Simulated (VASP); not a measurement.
# ScHO2 (P1) in VASP: further runs, part 3 of 3

VASP 6.6.1. Earlier steps stand in the parts before.

### 4 Single point, PBEsol (atom 2 (H) moved by (-0.150, -0.300) A along [1 1 0] and z)

The input, INCAR:

```
PREC     = Accurate       # precision mode
ENCUT    = 520            # plane-wave cutoff, eV
EDIFF    = 1E-6           # SCF threshold, eV
ISMEAR   = 0              # smearing method
SIGMA    = 0.05           # smearing width, eV
LREAL    = False          # projectors in reciprocal space
LASPH    = True           # aspherical terms in the spheres
NELM     = 100            # most SCF steps
ALGO     = Normal         # electronic algorithm
ISIF     = 2              # what is computed and relaxed
LWAVE    = False          # write WAVECAR
LCHARG   = True           # write CHGCAR
GGA      = PS             # functional
LELF     = True           # ELF
LVHAR    = True         
NBANDS   = 20             # bands
```

The input, KPOINTS:

```
regular mesh
0
Gamma
  9 9 9
```

The input, POSCAR:

```
ScHO2
1.0
    1.6165890435      0.9333381194      4.5309241552
   -1.6165890435      0.9333381194      4.5309241552
    0.0000000000     -1.8666762389      4.5309241552
Sc H O
1 1 2
Direct
    0.0000000000      0.0000000000      0.0000000000
    0.4261836863      0.4917946823      0.5158099735
    0.5897010000      0.5897010000      0.5897010000
    0.4102990000      0.4102990000      0.4102990000
```

Potentials or basis: VASP PAW PBE potentials, release 64 (Sc_sv, H, O).

On the command line:

```sh
> cat potpaw_PBE.64/Sc_sv/POTCAR potpaw_PBE.64/H/POTCAR potpaw_PBE.64/O/POTCAR > POTCAR
> mpirun -np 1 vasp_std > vasp.out
```

OUTCAR:

```text
PREC = Accurate
   ENCUT = 520
   EDIFF = 1E-6
   ISMEAR = 0
   LREAL = False
   LASPH = True
   NELM = 100
   ISIF = 2
   GGA = PS

 ion  position               nearest neighbor table
   1  0.000  0.000  0.000-   3 2.14   4 2.14   3 2.14   3 2.14   4 2.14   4 2.14
   2  0.426  0.492  0.516-   4 0.93
   3  0.590  0.590  0.590-   1 2.14   1 2.14   1 2.14
   4  0.410  0.410  0.410-   2 0.93   1 2.14   1 2.14   1 2.14

  LATTYP: Found a trigonal (rhomboedric) cell.
 ALAT       =     4.9003830341
 COS(alpha) =     0.7823447222

  Lattice vectors:

 A1 = (   1.6165890435,   0.9333381194,   4.5309241552)
 A2 = (  -1.6165890435,   0.9333381194,   4.5309241552)
 A3 = (   0.0000000000,  -1.8666762389,   4.5309241552)

Analysis of symmetry for initial positions (statically):
=====================================================================
 Subroutine PRICEL returns:
 Original cell was already a primitive cell.

 Routine SETGRP: Setting up the symmetry group for a
 trigonal (rhombohedral) supercell.

[... 166 lines left out ...]
  free energy    TOTEN  =       -30.50247945 eV

  energy without entropy =      -30.50247945  energy(sigma->0) =      -30.50247945

 E-fermi :   1.6160     XC(G=0): -10.3559

 val. band max:        1.2692449697   @ k =  -0.0000  -0.1111   0.1111
 cond. band min:       5.2661569552   @ k =   0.4444   0.4444  -0.0000
 fundamental gap:      3.9969119855
 Fermi energy:         1.6159673276

 k-point     1 :       0.0000    0.0000    0.0000
  band No.  band energies     occupation
      1     -45.8917      2.00000
      2     -24.7714      2.00000
      3     -24.4133      2.00000
      4     -24.4084      2.00000
      5     -17.3906      2.00000
      6     -13.8107      2.00000
[... 541 lines left out ...]
     19      13.7975      0.00000
     20      15.0218      0.00000

 [... further k-points ...]

------------------------ aborting loop because EDIFF is reached ----------------------------------------

  FORCE on cell =-STRESS in cart. coord.  units (eV):
  Direction    XX          YY          ZZ          XY          YZ          ZX
  --------------------------------------------------------------------------------------
  -------------------------------------------------------------------------------------
  Total       -1.1632997     -1.0917989      4.8655604     -0.0489083     -0.2779140     -0.2977869
  in kB      -45.4386622    -42.6458301    190.0495177     -1.9103640    -10.8553634    -11.6316003
  external PRESSURE =      33.9883418 kB  Pullay stress =       0.0000000 kB

 VOLUME and BASIS-vectors are now :
 -----------------------------------------------------------------------------
  energy-cutoff  :      520.00
  volume of cell :       41.02
      direct lattice vectors                 reciprocal lattice vectors
     1.616589044  0.933338119  4.530924155     0.309293201  0.178570513  0.073568509
    -1.616589044  0.933338119  4.530924155    -0.309293201  0.178570513  0.073568509
     0.000000000 -1.866676239  4.530924155     0.000000000 -0.357141026  0.073568509

 POSITION                                       TOTAL-FORCE (eV/Angst)
 -----------------------------------------------------------------------------------
      0.00000      0.00000      0.00000        -0.025004     -0.032843     -2.023986
     -0.10607     -0.10607      6.49639        -0.114340     -0.109591      4.648263
      0.00000     -0.00000      8.01567        -0.143732     -0.143230      1.877280
      0.00000     -0.00000      5.57710         0.283076      0.285663     -4.501557
 -----------------------------------------------------------------------------------
    total drift:                                0.000023      0.000025     -0.000348

  FREE ENERGIE OF THE ION-ELECTRON SYSTEM (eV)
  ---------------------------------------------------
  free  energy   TOTEN  =       -30.5024794514 eV

  energy  without entropy=      -30.5024794514  energy(sigma->0) =      -30.50247945
```

OSZICAR:

```text
N       E                     dE             d eps       ncg     rms          rms(c)
DAV:   1     0.249184840081E+03    0.24918E+03   -0.11781E+04 14800   0.127E+03
DAV:   2    -0.123805655692E+02   -0.26157E+03   -0.25146E+03 15992   0.391E+02
DAV:   3    -0.357576353060E+02   -0.23377E+02   -0.22843E+02 19236   0.122E+02
DAV:   4    -0.364626273032E+02   -0.70499E+00   -0.70376E+00 19788   0.218E+01
DAV:   5    -0.364767008627E+02   -0.14074E-01   -0.14070E-01 18488   0.276E+00    0.163E+01
DAV:   6    -0.307283618683E+02    0.57483E+01   -0.22480E+01 23292   0.523E+01    0.691E+00
DAV:   7    -0.305768078861E+02    0.15155E+00   -0.12353E+00 17772   0.852E+00    0.425E+00
DAV:   8    -0.305055739796E+02    0.71234E-01   -0.23765E-01 23212   0.586E+00    0.902E-01
DAV:   9    -0.305020595913E+02    0.35144E-02   -0.28906E-02 19176   0.144E+00    0.268E-01
DAV:  10    -0.305025096262E+02   -0.45003E-03   -0.10980E-02 20932   0.943E-01    0.156E-01
DAV:  11    -0.305024259079E+02    0.83718E-04   -0.16871E-03 21428   0.333E-01    0.518E-02
DAV:  12    -0.305024839827E+02   -0.58075E-04   -0.40599E-04 22644   0.274E-01    0.476E-02
DAV:  13    -0.305024779671E+02    0.60156E-05   -0.91095E-05 22208   0.116E-01    0.592E-03
DAV:  14    -0.305024792731E+02   -0.13060E-05   -0.34303E-06 18360   0.186E-02    0.195E-03
DAV:  15    -0.305024794514E+02   -0.17831E-06   -0.38696E-07 11612   0.649E-03
   1 F= -.30502479E+02 E0= -.30502479E+02  d E =-.102165E-24
```

stdout:

```text
POSCAR found type information on POSCAR ScH O
 POSCAR found :  3 types and       4 ions
 scaLAPACK will be used
 -----------------------------------------------------------------------------
|                                                                             |
|                                                                             |
|     You enforced a specific xc type in the INCAR file but a different       |
|     I HOPE YOU KNOW WHAT YOU ARE DOING!                                     |
|                                                                             |
 -----------------------------------------------------------------------------

 LDA part: xc-table for (Slater+PW92), standard interpolation
 POSCAR, INCAR and KPOINTS ok, starting setup
 FFT: planning ... GRIDC
 FFT: planning ... GRID_SOFT
 FFT: planning ... GRID
 WAVECAR not read
 entering main loop
```

Wall time 3.7 min (1 thread of Intel Xeon 6975P-C (Granite Rapids), shared host); peak memory 0.42 GiB.

What came out:

```
Free energy            : -30.5025 eV
Pressure               : 3.4 GPa
Largest force          : 4.651 eV/Å
Band gap on the k mesh : 4.00 eV (least direct gap 4.32 eV)
```

Forces on the atoms (eV/Å):
```
Sc  -0.025 -0.033 -2.024
H   -0.114 -0.110  4.648
O   -0.144 -0.143  1.877
O    0.283  0.286 -4.502
```

Stress tensor (GPa, compression positive):
```
-4.54 -0.19 -1.16
-0.19 -4.26 -1.09
-1.16 -1.09 19.00
```

Caveat: the cell differs from its parent crystal (atom 2 (H) moved by (-0.150, -0.300) A along [1 1 0] and z); the stress differs along the axes, from -5 to 19 GPa; the PAW data sets were made with another functional, which shifts forces and pressure a little.

### 5 The runs side by side

| cell | gap on the mesh (eV) | pressure (GPa) | largest force (eV/Å) |
| --- | --- | --- | --- |
| as given, atomic positions A | 3.83 | -4.6 | 1.44 |
| as given, atomic positions B | 3.87 | 0.8 | 2.77 |
| as given, atomic positions C | 4.00 | 3.4 | 4.65 |

Alike in all rows: task single point; level PBEsol; potentials or basis VASP PAW PBE potentials, release 64 (Sc_sv, H, O); no spin polarisation; k mesh 9 × 9 × 9; cutoff (eV) 520; smearing gaussian 0.05 eV.

Caveats: the PAW data sets were made with another functional, which shifts forces and pressure a little; the cell stands under tension (at least some runs); the stress differs along the axes, from -5 to 12 GPa (at least some runs); the stress differs along the axes, from -5 to 19 GPa (at least some runs).

Total energies depend on the potentials used, so only differences within one code and one set of settings carry meaning.
